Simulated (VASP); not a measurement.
Input of a VASP 6.6.1 run:

File INCAR:

```
SYSTEM = HfCl6
PREC = Accurate
ENCUT = 500
EDIFF = 1E-6
ISMEAR = 0
SIGMA = 0.2
LREAL = .FALSE.
LASPH = .TRUE.
NELM = 120
ALGO = Normal
ISIF = 2
LWAVE = .FALSE.
LCHARG = .FALSE.
GGA = PE
NBANDS = 35
GGA_COMPAT = .FALSE.
```

The input KPOINTS:

```
Automatic mesh
0
G
  3 3 3
  0 0 0
```

Contents of POSCAR:

```
HfCl6
1.0
   -4.0735954328      4.0735954328      4.0735954328
    4.0735954328     -4.0735954328      4.0735954328
    4.0735954328      4.0735954328     -4.0735954328
Hf Cl
1 6
Direct
    0.0000000000      0.0000000000      0.0000000000
    0.2992160554      0.2992160554      0.0000000000
    0.2992160554      0.0000000000      0.2992160554
    0.0000000000      0.7007839446      0.7007839446
    0.7007839446      0.0000000000      0.7007839446
    0.7007839446      0.7007839446      0.0000000000
    0.0000000000      0.2992160554      0.2992160554
```

Potentials or basis: VASP PAW PBE potentials, release 64 (Hf_pv, Cl).

The run is started by

```bash
$ cat potpaw_PBE.64/Hf_pv/POTCAR potpaw_PBE.64/Cl/POTCAR > POTCAR
$ mpirun -np 1 vasp_std > vasp.out
```

(1) Estimate the band gap on the k mesh.

(2) Estimate the pressure.

(3) Predict the largest force.

## Answers

(1) zero (bands 26 and 27 overlap by 0.17 eV).

(2) 0.2 GPa.

(3) 0.101 eV/Å.

Caveat: the k points lie up to 0.36 Å⁻¹ apart; spin-orbit coupling is left out, which moves the levels of the heavy elements.

Timing: the PBE single point behind this (7 atoms in its input) needed 49 s on one MPI rank of Intel Xeon 8481C. The host was shared with other jobs, which can slow a run.
